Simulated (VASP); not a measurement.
Wanted: the native input for a VASP 6.6.1 run.

```yaml
Task: single point
Functional: r2SCAN
Potentials_or_basis: VASP PAW PBE potentials, release 64 (Ti_sv, O)
Cutoff: 660 eV
k_mesh: 18 × 18 × 10
Occupations: gaussian, width 0.15 eV
Spin: no spin polarisation
Hubbard_terms: Ti d U = 4.0 eV
Dipole_correction: no
Further_INCAR_settings: ALGO = Normal; EDIFF = 1e-06; NBANDS = 22
```

Crystal: Ti2O.

```xyz
3
Lattice="2.9688 0.0000 0.0000 -1.4844 2.5711 0.0000 0.0000 0.0000 5.0843" Properties=species:S:1:pos:R:3 pbc="T T T"
Ti    1.4844    0.8570    1.3766
Ti    0.0000    1.7140    3.7077
O     0.0000    0.0000    0.0000
```

This cell differs from its parent crystal: strain +0.000 along x and y, +0.040 along z.

These files were run (other wordings do the same):

POSCAR

```
Ti2O
1.0
    2.9688146624      0.0000000000      0.0000000000
   -1.4844073312      2.5710689168      0.0000000000
    0.0000000000      0.0000000000      5.0842900500
Ti O
2 1
Direct
    0.6666666667      0.3333333333      0.2707615662
    0.3333333333      0.6666666667      0.7292384338
    0.0000000000      0.0000000000      0.0000000000
```

INCAR.step1

```
SYSTEM = Ti2O
ALGO = Normal
EDIFF = 1E-5
ENCUT = 660
GGA = PE
GGA_COMPAT = .False.
ISMEAR = 0
LASPH = .True.
LCHARG = .False.
LDAU = .True.
LDAUJ = 0 0
LDAUL = 2 -1
LDAUTYPE = 2
LDAUU = 4 0
LMAXMIX = 4
LREAL = .False.
LWAVE = .True.
NBANDS = 22
NELM = 200
PREC = Accurate
SIGMA = 0.15
```

INCAR.step2

```
SYSTEM = Ti2O
ALGO = Normal
EDIFF = 1E-6
ENCUT = 660
GGA_COMPAT = .False.
ISIF = 2
ISMEAR = 0
ISTART = 1
LASPH = .True.
LCHARG = .False.
LDAU = .True.
LDAUJ = 0 0
LDAUL = 2 -1
LDAUPRINT = 1
LDAUTYPE = 2
LDAUU = 4 0
LMAXMIX = 4
LMIXTAU = .True.
LREAL = .False.
LWAVE = .False.
METAGGA = R2SCAN
NBANDS = 22
NELM = 200
PREC = Accurate
SIGMA = 0.15
```

KPOINTS

```
k-points
0
Gamma
  18 18 10
  0 0 0
```

Potentials or basis: VASP PAW PBE potentials, release 64 (Ti_sv, O).

Command:

```console
$ cat potpaw_PBE.64/Ti_sv/POTCAR potpaw_PBE.64/O/POTCAR > POTCAR
$ cp INCAR.step1 INCAR
$ mpirun -np 1 vasp_std > vasp.out
$ cp INCAR.step2 INCAR
$ mpirun -np 1 vasp_std > vasp.out
```

It gave:

```
Pressure               : -3.0 GPa
Largest force          : 0.169 eV/Å
Band gap on the k mesh : zero (bands 15 and 16 overlap by 1.04 eV)
```

Caveat: the cell differs from its parent crystal (strain +0.000 along x and y, +0.040 along z); the stress differs along the axes, from -9 to 0 GPa; the PAW data sets were made with another functional, which shifts forces and pressure a little; U without spin polarisation on a metal has little footing.

Wall time 56 min on 1 thread of Oxide Virtual Turin-like Processor (shared host), peak memory 0.43 GiB.
